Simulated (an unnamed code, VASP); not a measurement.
# MnI3 in VASP and in the unnamed code

```
CELL_PARAMETERS angstrom
5.74930 0.00000 0.00000
0.00000 5.74930 0.00000
0.00000 0.00000 5.74930
ATOMIC_POSITIONS crystal
Mn 0.00000 0.00000 0.00000
I 0.50000 0.00000 0.00000
I 0.00000 0.00000 0.50000
I 0.00000 0.50000 0.00000
```

Alike in both runs: task single point; functional PBE; k mesh 6 × 6 × 6; occupations gaussian, width 0.05 eV; no spin polarisation; Hubbard terms Mn d U = 3.9 eV.

|  | VASP | unnamed code |
| --- | --- | --- |
| version | VASP 6.6.1 | unnamed code |
| potentials or method | VASP PAW PBE potentials, release 64 (Mn_pv, I) | scalar-relativistic, plane waves, PAW |
| plane-wave cutoff (eV) | 500 | 420 |
| valence electrons in the cell | 34 | 66 |

```tsv
	VASP	unnamed code	unnamed code less VASP
gap on the k mesh at the Fermi level (eV)	none	none	-
pressure (GPa)	-2.6	-2.5	+0.13
```

The programs project onto different local orbitals, so the same U acts differently, and such runs can settle in different states. A gap of «none» marks a metal or a gap that the smearing closes. VASP's potentials hold 34 valence electrons a cell and the unnamed code's 66, so a difference there can come from the potentials and not from the codes. The unnamed code's warnings: filled band counts differ across k points.

Neither program's run includes spin-orbit coupling.

How long it took:

- unnamed code: 13 s of wall time on 2 threads of an Arm Neoverse V2, started by `dft run input.yaml --threads 2 --pin off --max-ram 2662MiB --backend cpu --events-out ev --progress --plain --runs-dir out`.

Each run was timed once on a shared host, so it is rough. A time includes anything else that the run computed. The unnamed code was a development build. These times show the scale of the cost.
